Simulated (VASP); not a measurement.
Input of a VASP 6.6.1 run:

File INCAR:

```
SYSTEM = BaTiO3
ALGO = Normal
EDIFF = 1E-6
ENCUT = 520
GGA = PE
ISIF = 2
ISMEAR = 0
LASPH = .True.
LCHARG = .True.
LELF = .True.
LREAL = .False.
LVHAR = .True.
LWAVE = .False.
NBANDS = 28
NELM = 60
PREC = Accurate
SIGMA = 0.05
```

KPOINTS

```
k-points
0
Gamma
  6 6 6
  0 0 0
```

POSCAR

```
BaTiO3
1.0
    2.9560516392      1.8140423605      2.3563003940
   -2.7700897429      1.4919469078      2.3563003940
   -0.1859618963     -3.3059892684      2.3563003940
Ba Ti O
1 1 3
Direct
    0.0049545205      0.0049545205      0.0049545205
    0.5191875227      0.5191875227      0.5191875227
    0.4883938465      0.4883938465      0.9777702638
    0.4883938465      0.9777702638      0.4883938465
    0.9777702638      0.4883938465      0.4883938465
```

Potentials or basis: VASP PAW PBE potentials, release 64 (Ba_sv, Ti_sv, O).

Run with:

```console
$ cat potpaw_PBE.64/Ba_sv/POTCAR potpaw_PBE.64/Ti_sv/POTCAR potpaw_PBE.64/O/POTCAR > POTCAR
$ mpirun -np 1 vasp_std > vasp.out
```

Predict the band gap on the k mesh.

2.27 eV (least direct gap 2.69 eV).

What does it give for the pressure?

3.2 GPa.

Stress tensor (GPa, compression positive):
```
  3.75 -12.01   0.91
-12.01   3.34   0.31
  0.91   0.31   2.64
```

Caveat: the cell differs from its parent crystal (strain +0.1125 x Voigt [0, 0, 0, 0, 0, 1]); the cell stands under pressure; spin-orbit coupling is left out, which moves the levels of the heavy elements. A k mesh can miss the band edges.

Time and hardware: the PBE single point behind this (5 atoms in its input) took 2.2 min of wall time on one MPI rank of virtual AMD Turin. The host was shared, so the time is rough.
